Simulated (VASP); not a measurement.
# F (C2/c) in VASP: notebook

Runs on F. Level: PBEsol. Tasks: relaxation of shape and atoms at fixed volume, relaxation of cell and atoms.

Program: VASP 6.6.1. These are calculated values, not measurements. Logs are shortened: lines on timing, memory, paths and dates and some standing lists are left out, and cuts for length are marked.

### 1 The cell of the first run

The structure is monoclinic, space group C2/c (No. 15). The conventional cell has a = 5.970 Å, b = 3.541 Å, c = 6.719 Å, α = 90.00°, β = 96.65°, γ = 90.00°. Within 1.9 Å of F (site symmetry 1) lie 1 F at 1.39 Å.

### 2 Relaxation of shape and atoms at fixed volume, PBEsol (17.64 Å³/atom)

Input file INCAR:

```
SYSTEM = F
  PREC = Accurate
  ENCUT = 600
  EDIFF = 1E-7
  ISMEAR = 0
  SIGMA = 0.02
  LREAL = .False.
  LASPH = .True.
  NELM = 60
  ALGO = Normal
  ISIF = 4
  LWAVE = .False.
  LCHARG = .False.
  GGA = PS
  IBRION = 2
  NSW = 50
  EDIFFG = -0.01
```

Input file KPOINTS:

```
regular mesh
0
Gamma
  8 8 4
  0 0 0
```

Input file POSCAR:

```
F
1.0
    2.9795923990     -1.7705935301      0.1818211646
    2.9795923990      1.7705935301      0.1818211646
   -1.1829928204      0.0000000000      6.6142016328
F
4
Direct
    0.9211024913      0.5858463638      0.0939992909
    0.4141536362      0.0788975087      0.4060007091
    0.0788975087      0.4141536362      0.9060007091
    0.5858463638      0.9211024913      0.5939992909
```

Potentials or basis: VASP PAW PBE potentials, release 64 (F).

Run with:

```console
$ cat potpaw_PBE.64/F/POTCAR > POTCAR
$ mpirun -np 1 vasp_std > vasp.out
```

OUTCAR:

```text
SYSTEM = F
   PREC = Accurate
   ENCUT = 600
   EDIFF = 1E-7
   ISMEAR = 0
   LREAL = .False.
   LASPH = .True.
   NELM = 60
   ISIF = 4
   GGA = PS
   IBRION = 2
   NSW = 50
   EDIFFG = -0.01

 ion  position               nearest neighbor table
   1  0.921  0.586  0.094-   3 1.39
   2  0.414  0.079  0.406-   4 1.39
   3  0.079  0.414  0.906-   1 1.39
   4  0.586  0.921  0.594-   2 1.39

  LATTYP: Found a base centered monoclinic cell.
 ALAT       =     5.9702696087
 B/A-ratio  =     0.5931368753
 C/A-ratio  =     1.1254369128
 COS(beta)  =    -0.1157782656

  Lattice vectors:

 A1 = (   2.9795923990,  -1.7705935301,   0.1818211646)
 A2 = (   2.9795923990,   1.7705935301,   0.1818211646)
 A3 = (  -1.1829928204,   0.0000000000,   6.6142016328)

Analysis of symmetry for initial positions (statically):
=====================================================================
 Subroutine PRICEL returns:
 Original cell was already a primitive cell.

 Routine SETGRP: Setting up the symmetry group for a
 base centered monoclinic supercell.

 Subroutine GETGRP returns: Found  4 space group operations
 (whereof  2 operations were pure point group operations)
 out of a pool of  4 trial point group operations.

The static configuration has the point symmetry S_2 .
 The point group associated with its full space group is C_2h.

Analysis of symmetry for dynamics (positions and initial velocities):
=====================================================================
 Subroutine PRICEL returns:
 Original cell was already a primitive cell.

 Routine SETGRP: Setting up the symmetry group for a
 base centered monoclinic supercell.

 Subroutine GETGRP returns: Found  4 space group operations
 (whereof  2 operations were pure point group operations)
 out of a pool of  4 trial point group operations.

The dynamic configuration has the point symmetry S_2 .
 The point group associated with its full space group is C_2h.

 Subroutine INISYM returns: Found  4 space group operations
 (whereof  2 operations are pure point group operations),
 and found     1 'primitive' translations

----------------------------------------------------------------------------------------

[... 116 lines left out ...]
     AMIX_MAG =   1.60;   BMIX_MAG =  1.00
  volume/ion in A,a.u.               =      17.64       119.02
  Fermi-wavevector in a.u.,A,eV,Ry     =   1.203081  2.273494 19.693139  1.447405
  Thomas-Fermi vector in A             =   2.338845
   LORBIT       =      0    0 simple, 1 ext, 2 COOP (PROOUT), +10 PAW based schemes
   GGA     = PS    functional components
   LHFCALC =     F    Hartree Fock is set to
   AEXX    =    0.0000 exact exchange contribution
   IVDW    =     0    specifies the selected vdW correction
   LEPSILON=     F    determine dielectric tensor
   LRPA    =     F    only Hartree local field effects (RPA)
 conjugate gradient relaxation of ions
 non-spin polarized calculation
 Gauss-broadening in eV      SIGMA  =   0.02
  energy-cutoff  :      600.00
  volume of cell :       70.55
 maximum number of plane-waves:      2374
   NGX = 13   NGY = 13   NGZ = 27

--------------------------------------- Ionic step        1  -------------------------------------------

 number of electron      27.9999994 magnetization

 Free energy of the ion-electron system (eV)
  ---------------------------------------------------
  ext. energy  EPLUGINS =         0.00000000
  ---------------------------------------------------
  free energy    TOTEN  =        -7.79062040 eV

  energy without entropy =       -7.79062040  energy(sigma->0) =       -7.79062040

------------------------ aborting loop because EDIFF is reached ----------------------------------------

  FORCE on cell =-STRESS in cart. coord.  units (eV):
  Direction    XX          YY          ZZ          XY          YZ          ZX
  --------------------------------------------------------------------------------------
  -------------------------------------------------------------------------------------
  Total       -0.0967667      0.3403851      2.0447940      0.0000000      0.0000000     -0.3060361
  in kB       -2.1975512      7.7300754     46.4368424      0.0000000      0.0000000     -6.9500153
  external PRESSURE =      17.3231222 kB  Pullay stress =       0.0000000 kB
[... 95 lines left out ...]
  FREE ENERGIE OF THE ION-ELECTRON SYSTEM (eV)
  ---------------------------------------------------
  free  energy   TOTEN  =        -7.8152557395 eV

  energy  without entropy=       -7.8152557395  energy(sigma->0) =       -7.81525574

[... ionic steps 4 to 7 ...]

--------------------------------------- Ionic step        8  -------------------------------------------

 number of electron      27.9999998 magnetization

------------------------ aborting loop because EDIFF is reached ----------------------------------------
[... 71 lines left out ...]
--------------------------------------- Ionic step       10  -------------------------------------------

 number of electron      27.9999998 magnetization

 Free energy of the ion-electron system (eV)
  ---------------------------------------------------
  ext. energy  EPLUGINS =         0.00000000
  ---------------------------------------------------
  free energy    TOTEN  =        -7.81648748 eV

  energy without entropy =       -7.81648748  energy(sigma->0) =       -7.81648748

 E-fermi :  -5.4802     XC(G=0):  -7.1429

 val. band max:       -5.5839823267   @ k =   0.5000   0.5000   0.0000
 cond. band min:      -2.6599354133   @ k =   0.0000   0.0000   0.0000
 fundamental gap:      2.9240469134
 Fermi energy:        -5.4802423800

 k-point     1 :       0.0000    0.0000    0.0000
  band No.  band energies     occupation
      1     -30.4240      2.00000
      2     -30.2977      2.00000
      3     -24.1167      2.00000
      4     -23.7634      2.00000
      5     -12.1724      2.00000
      6     -11.4724      2.00000
[... 481 lines left out ...]
      5     -12.0154      2.00000
      6     -11.6641      2.00000
[... 10 lines left out ...]
     17       4.7947      0.00000
     18       6.1331      0.00000

 [... further k-points ...]

------------------------ aborting loop because EDIFF is reached ----------------------------------------

  FORCE on cell =-STRESS in cart. coord.  units (eV):
  Direction    XX          YY          ZZ          XY          YZ          ZX
  --------------------------------------------------------------------------------------
  -------------------------------------------------------------------------------------
  Total       -0.1435248     -0.1559583     -0.1449926      0.0000000      0.0000000      0.0116243
  in kB       -3.2594172     -3.5417810     -3.2927513      0.0000000      0.0000000      0.2639855
  external PRESSURE =      -3.3646498 kB  Pullay stress =       0.0000000 kB
[... 19 lines left out ...]
  FREE ENERGIE OF THE ION-ELECTRON SYSTEM (eV)
  ---------------------------------------------------
  free  energy   TOTEN  =        -7.8164874775 eV

  energy  without entropy=       -7.8164874775  energy(sigma->0) =       -7.81648748

 reached required accuracy - stopping structural energy minimisation
```

OSZICAR:

```text
N       E                     dE             d eps       ncg     rms          rms(c)
DAV:   1     0.227997872131E+03    0.22800E+03   -0.17367E+04  2824   0.161E+03
DAV:   2     0.134078182041E+01   -0.22666E+03   -0.22203E+03  4410   0.352E+02
DAV:   3    -0.947793076681E+01   -0.10819E+02   -0.10782E+02  3152   0.826E+01
[... 84 lines left out ...]
DAV:   4    -0.781646791590E+01    0.23750E-04   -0.38747E-04  2900   0.188E-01    0.287E-02
DAV:   5    -0.781647893477E+01   -0.11019E-04   -0.13707E-05  2936   0.370E-02    0.124E-02
DAV:   6    -0.781648680290E+01   -0.78681E-05   -0.46035E-06  2902   0.204E-02    0.243E-03
DAV:   7    -0.781648743221E+01   -0.62931E-06   -0.34626E-07  3002   0.552E-03    0.949E-04
DAV:   8    -0.781648747751E+01   -0.45299E-07   -0.27814E-08  1700   0.170E-03
  10 F= -.78164875E+01 E0= -.78164875E+01  d E =-.120470E-02
```

Run time: 3.2 min. Hardware: 1 thread of Intel Xeon 6975P-C (Granite Rapids), shared host; peak memory 0.24 GiB.

Results:

| Quantity | Value |
| --- | --- |
| Free energy | -7.8165 eV |
| Energy gained by relaxing | 6.5 meV/atom |
| Ionic steps | 10 |
| Pressure after relaxing | -0.3 GPa |
| Largest force after relaxing | 0.009 eV/Å |
| Band gap on the k mesh | 2.92 eV (least direct gap 2.94 eV) |

Forces on the atoms (eV/Å):
```
F   -0.004  0.007  0.003
F    0.004  0.007 -0.003
F    0.004 -0.007 -0.003
F   -0.004 -0.007  0.003
```

Step by step:
| step | energy change (eV) | largest force (eV/Å) | pressure (GPa) | volume (Å³) |
| --- | --- | --- | --- | --- |
| 1 | 0.0000 | 0.9903 | 1.73 | 70.55 |
| 2 | 0.2034 | 2.3209 | -5.96 | 70.55 |
| 3 | -0.0246 | 0.0282 | -0.46 | 70.55 |
| 4 | -0.0247 | 0.0020 | -0.40 | 70.55 |
| 5 | -0.0247 | 0.0194 | -0.36 | 70.55 |
| 6 | -0.0247 | 0.0193 | -0.36 | 70.55 |
| 7 | -0.0248 | 0.0183 | -0.36 | 70.55 |
| 8 | -0.0250 | 0.0165 | -0.35 | 70.55 |
| 9 | -0.0254 | 0.0131 | -0.35 | 70.55 |
| 10 | -0.0259 | 0.0086 | -0.34 | 70.55 |

Final structure:
```
CELL_PARAMETERS angstrom
3.01691 -1.77281 0.20955
3.01691 1.77281 0.20955
-1.12998 0.00000 6.51693
ATOMIC_POSITIONS crystal
F 0.91882 0.58796 0.09705
F 0.41204 0.08118 0.40295
F 0.08118 0.41204 0.90295
F 0.58796 0.91882 0.59705
```

Levels at points of the mesh, in eV from the valence-band top:
```csv
k point,band 10,band 11,band 12,band 13,band 14,band 15,band 16,band 17,band 18
"(0.00, 0.00, 0.00)",-3.30,-0.41,-0.13,-0.05,-0.01,2.92,3.68,8.92,11.62
"(0.50, 0.00, 0.00)",-3.46,-0.29,-0.26,-0.15,-0.11,3.38,3.39,12.89,12.92
"(0.50, 0.50, 0.00)",-3.38,-0.51,-0.46,-0.08,0.00,3.07,3.64,12.51,13.98
"(0.00, 0.00, 0.50)",-3.35,-0.24,-0.24,-0.07,-0.07,3.27,3.27,9.85,9.85
"(0.50, 0.00, 0.50)",-3.44,-0.24,-0.23,-0.11,-0.06,3.34,3.36,13.44,13.45
"(0.50, 0.50, 0.50)",-3.45,-0.29,-0.29,-0.24,-0.24,3.35,3.35,13.06,13.06
```

Caveat: this functional lacks dispersion, which holds the molecules together, so the pressure and a relaxed volume are unreliable; the PAW data sets were made with another functional, which shifts forces and pressure a little.

### 3 Relaxation of cell and atoms, PBEsol

This run uses another cell than the first one, of 18.18 Å³/atom.

Input file INCAR:

```
SYSTEM = F
  PREC = Accurate
  ENCUT = 600
  EDIFF = 1E-6
  ISMEAR = 0
  SIGMA = 0.02
  LREAL = .FALSE.
  LASPH = .TRUE.
  NELM = 60
  ALGO = Normal
  ISIF = 3
  LWAVE = .FALSE.
  LCHARG = .FALSE.
  GGA = PS
  IBRION = 2
  NSW = 100
  EDIFFG = -0.005
```

Input file KPOINTS:

```
Automatic mesh
0
G
  8 8 4
  0 0 0
```

Input file POSCAR:

```
F
1.0
    3.0099985031     -1.7886620590      0.1836766108
    3.0099985031      1.7886620590      0.1836766108
   -1.1950650095      0.0000000000      6.6816981480
F
4
Direct
    0.9211024913      0.5858463638      0.0939992909
    0.4141536362      0.0788975087      0.4060007091
    0.0788975087      0.4141536362      0.9060007091
    0.5858463638      0.9211024913      0.5939992909
```

Potentials or basis: VASP PAW PBE potentials, release 64 (F).

Run with:

```console
$ cat potpaw_PBE.64/F/POTCAR > POTCAR
$ mpirun -np 1 vasp_std > vasp.out
```

It took 9.8 min on 1 thread of Intel Xeon 6975P-C (Granite Rapids), shared host; peak memory 0.25 GiB.

Results (log left out):

* Free energy: -7.8404 eV
* Relaxed volume: 14.92 Å³/atom
* Relaxed cell: a = 3.233 Å, b = 3.233 Å, c = 6.485 Å, α = 94.45°, β = 94.45°, γ = 62.18°
* Space group after relaxing (to 0.1 Å): C2/c (No. 15)
* Energy gained by relaxing: 7.4 meV/atom
* Ionic steps: 39
* Pressure after relaxing: 0.0 GPa
* Largest force after relaxing: 0.005 eV/Å
* Band gap on the k mesh: 2.78 eV

Forces in eV/Å, atoms in the order of the input:
```
F    0.001 -0.001 -0.005
F   -0.001 -0.001  0.005
F   -0.001  0.001  0.005
F    0.001  0.001 -0.005
```

The path:
| step | energy change (eV) | largest force (eV/Å) | pressure (GPa) | volume (Å³) |
| --- | --- | --- | --- | --- |
| 1 | 0.0000 | 0.4125 | 0.44 | 72.73 |
| 2 | 0.0475 | 1.2215 | -3.11 | 73.26 |
| 3 | -0.0042 | 0.0125 | -0.41 | 72.84 |
| 4 | -0.0042 | 0.0202 | -0.39 | 72.84 |
| 5 | -0.0052 | 0.0197 | -0.38 | 72.46 |
| 6 | -0.0083 | 0.0205 | -0.38 | 71.33 |
| 7 | -0.0141 | 0.0301 | -0.33 | 69.09 |
| 8 | -0.0228 | 0.0817 | -0.04 | 64.77 |
| 9 | -0.0102 | 0.3246 | 1.67 | 56.66 |
| 10 | -0.0238 | 0.2015 | 0.40 | 62.79 |
| 11 | -0.0244 | 0.1517 | 0.29 | 62.61 |
| 12 | -0.0254 | 0.0212 | -0.03 | 62.09 |
| 13 | -0.0254 | 0.0300 | -0.09 | 61.99 |
| 14 | -0.0254 | 0.0299 | -0.10 | 61.96 |
| 15 | -0.0255 | 0.0306 | -0.09 | 61.88 |
| 16 | -0.0257 | 0.0313 | -0.09 | 61.72 |
| 17 | -0.0260 | 0.0333 | -0.06 | 61.40 |
| 18 | -0.0265 | 0.0366 | -0.03 | 60.76 |
| 19 | -0.0270 | 0.0427 | 0.05 | 59.50 |
| 20 | -0.0271 | 0.1163 | 0.45 | 59.37 |
| 21 | -0.0272 | 0.0486 | 0.26 | 59.43 |
| 22 | -0.0274 | 0.0465 | 0.25 | 59.42 |
| 23 | -0.0279 | 0.0401 | 0.21 | 59.41 |
| 24 | -0.0286 | 0.0272 | 0.16 | 59.39 |
| 25 | -0.0292 | 0.0067 | 0.05 | 59.34 |
| 26 | -0.0292 | 0.0063 | 0.05 | 59.34 |
| 27 | -0.0292 | 0.0159 | 0.00 | 59.37 |
| 28 | -0.0292 | 0.0183 | -0.02 | 59.38 |
| 29 | -0.0293 | 0.0185 | -0.01 | 59.38 |
| 30 | -0.0293 | 0.0186 | -0.02 | 59.41 |
| 31 | -0.0293 | 0.0186 | -0.02 | 59.47 |
| 32 | -0.0294 | 0.0186 | -0.03 | 59.58 |
| 33 | -0.0293 | 0.0202 | -0.05 | 59.79 |
| 34 | -0.0294 | 0.0188 | -0.03 | 59.65 |
| 35 | -0.0294 | 0.0258 | 0.10 | 59.64 |
| 36 | -0.0294 | 0.0018 | 0.02 | 59.65 |
| 37 | -0.0294 | 0.0016 | 0.01 | 59.65 |
| 38 | -0.0294 | 0.0021 | 0.01 | 59.67 |
| 39 | -0.0295 | 0.0048 | 0.00 | 59.69 |

Final structure:
```
CELL_PARAMETERS angstrom
2.76132 -1.66950 0.19788
2.76132 1.66950 0.19788
-1.04803 0.00000 6.39935
ATOMIC_POSITIONS crystal
F 0.91066 0.59485 0.09849
F 0.40515 0.08934 0.40151
F 0.08934 0.40515 0.90151
F 0.59485 0.91066 0.59849
```

Levels at points of the mesh, in eV from the valence-band top:
```
           k point  band 11  band 12  band 13  band 14  band 15  band 16  band 17  band 18
(0.00, 0.00, 0.00)    -0.49    -0.11    -0.11     0.00     2.78     3.70     9.40    12.06
(0.50, 0.00, 0.00)    -0.43    -0.38    -0.17    -0.12     3.35     3.36    13.83    13.85
(0.50, 0.50, 0.00)    -0.74    -0.58    -0.15    -0.04     2.99     3.64    13.66    15.01
(0.00, 0.00, 0.50)    -0.33    -0.33    -0.06    -0.06     3.22     3.22    10.36    10.36
(0.50, 0.00, 0.50)    -0.35    -0.31    -0.11    -0.05     3.29     3.32    14.23    14.28
(0.50, 0.50, 0.50)    -0.41    -0.41    -0.34    -0.34     3.31     3.31    14.16    14.16
```

Caveat: the volume moved by over 15 % at a fixed basis, so the end points are rough; this functional lacks dispersion, which holds the molecules together, so the pressure and a relaxed volume are unreliable; the PAW data sets were made with another functional, which shifts forces and pressure a little.

### 4 Relaxation of shape and atoms at fixed volume, PBEsol (18.73 Å³/atom)

This run uses another cell than the first one, of 18.73 Å³/atom.

Input file INCAR:

```
SYSTEM = F
ALGO = Normal
EDIFF = 1E-6
EDIFFG = -0.01
ENCUT = 600
GGA = PS
IBRION = 2
ISIF = 4
ISMEAR = 0
LASPH = .TRUE.
LCHARG = .FALSE.
LREAL = .FALSE.
LWAVE = .FALSE.
NELM = 80
NSW = 50
PREC = Accurate
SIGMA = 0.02
```

Input file KPOINTS:

```
k-points
0
G
  8 8 4
  0 0 0
```

Input file POSCAR:

```
F
1.0
    3.0398024068     -1.8063727361      0.1854953094
    3.0398024068      1.8063727361      0.1854953094
   -1.2068981059      0.0000000000      6.7478578779
F
4
Direct
    0.9211024913      0.5858463638      0.0939992909
    0.4141536362      0.0788975087      0.4060007091
    0.0788975087      0.4141536362      0.9060007091
    0.5858463638      0.9211024913      0.5939992909
```

Run with:

```console
$ cat potpaw_PBE.64/F/POTCAR > POTCAR
$ mpirun -np 1 vasp_std > vasp.out
```

Wall time 2.1 min (1 thread of Intel Xeon 6975P-C (Granite Rapids), shared host); peak memory 0.24 GiB.

It converged, with:

| Item | Value |
| --- | --- |
| Free energy | -7.8164 eV |
| Energy gained by relaxing | 0.4 meV/atom |
| Ionic steps | 7 |
| Pressure after relaxing | -0.4 GPa |
| Largest force after relaxing | 0.006 eV/Å |
| Band gap on the k mesh | 2.98 eV (least direct gap 2.99 eV) |

Forces in eV/Å, atoms in the order of the input:
```
F   -0.003  0.001  0.005
F    0.003  0.001 -0.005
F    0.003 -0.001 -0.005
F   -0.003 -0.001  0.005
```

Stress tensor (GPa, compression positive):
```
-0.36  0.00  0.04
 0.00 -0.43  0.00
 0.04  0.00 -0.50
```

The path:
| step | energy change (eV) | largest force (eV/Å) | pressure (GPa) | volume (Å³) |
| --- | --- | --- | --- | --- |
| 1 | 0.0000 | 0.1074 | -0.67 | 74.91 |
| 2 | 0.0032 | 0.3757 | 0.31 | 74.91 |
| 3 | -0.0004 | 0.0110 | -0.44 | 74.91 |
| 4 | -0.0005 | 0.0108 | -0.44 | 74.91 |
| 5 | -0.0007 | 0.0100 | -0.45 | 74.91 |
| 6 | -0.0010 | 0.0077 | -0.43 | 74.91 |
| 7 | -0.0017 | 0.0056 | -0.43 | 74.91 |

Final structure:
```yaml
crystal:
  lattice:
    - [3.07133, -1.80934, 0.20111]
    - [3.07133, 1.80934, 0.20111]
    - [-1.17955, 0.00000, 6.66319]
  atoms:
    - { symbol: F, position: [0.92111, 0.58547, 0.09497] }
    - { symbol: F, position: [0.41453, 0.07889, 0.40503] }
    - { symbol: F, position: [0.07889, 0.41453, 0.90503] }
    - { symbol: F, position: [0.58547, 0.92111, 0.59497] }
```

Levels at points of the mesh, in eV from the valence-band top:
```
           k point  band 11  band 12  band 13  band 14  band 15  band 16  band 17  band 18
(0.00, 0.00, 0.00)    -0.35    -0.11    -0.05    -0.01     2.98     3.68     8.79    11.45
(0.50, 0.00, 0.00)    -0.25    -0.22    -0.12    -0.09     3.40     3.40    12.65    12.67
(0.50, 0.50, 0.00)    -0.44    -0.39    -0.07     0.00     3.12     3.64    12.29    13.66
(0.00, 0.00, 0.50)    -0.21    -0.21    -0.06    -0.06     3.30     3.30     9.70     9.70
(0.50, 0.00, 0.50)    -0.21    -0.20    -0.10    -0.05     3.36     3.39    13.14    13.20
(0.50, 0.50, 0.50)    -0.25    -0.25    -0.20    -0.20     3.38     3.38    12.82    12.82
```

Caveat: this functional lacks dispersion, which holds the molecules together, so the pressure and a relaxed volume are unreliable; the PAW data sets were made with another functional, which shifts forces and pressure a little. A k mesh can miss the band edges.

### 5 Overview

| task | cell | gap on the mesh (eV) | pressure (GPa) | relaxed volume (Å³/atom) | largest force (eV/Å) |
| --- | --- | --- | --- | --- | --- |
| relaxation of shape and atoms at fixed volume | relaxed from a = 3.471, b = 3.471, c = 6.719 Å, angles 95.7, 95.7, 61.3°, 4 atoms | 2.92 | -0.3 | 17.64 | 0.01 |
| relaxation of cell and atoms | relaxed from a = 3.506, b = 3.506, c = 6.788 Å, angles 95.7, 95.7, 61.3°, 4 atoms | 2.78 | 0.0 | 14.92 | - |
| relaxation of shape and atoms at fixed volume | relaxed from a = 3.541, b = 3.541, c = 6.855 Å, angles 95.7, 95.7, 61.3°, 4 atoms | 2.98 | -0.4 | 18.73 | 0.01 |

Alike in all rows: level PBEsol; potentials or basis VASP PAW PBE potentials, release 64 (F); no spin polarisation; k mesh 8 × 8 × 4; cutoff (eV) 600; smearing gaussian 0.02 eV.

Caveats: this functional lacks dispersion, which holds the molecules together, so the pressure and a relaxed volume are unreliable; the PAW data sets were made with another functional, which shifts forces and pressure a little; the volume moved by over 15 % at a fixed basis, so the end points are rough (at least some runs).

Absolute energies hang on the potentials; compare differences alone.
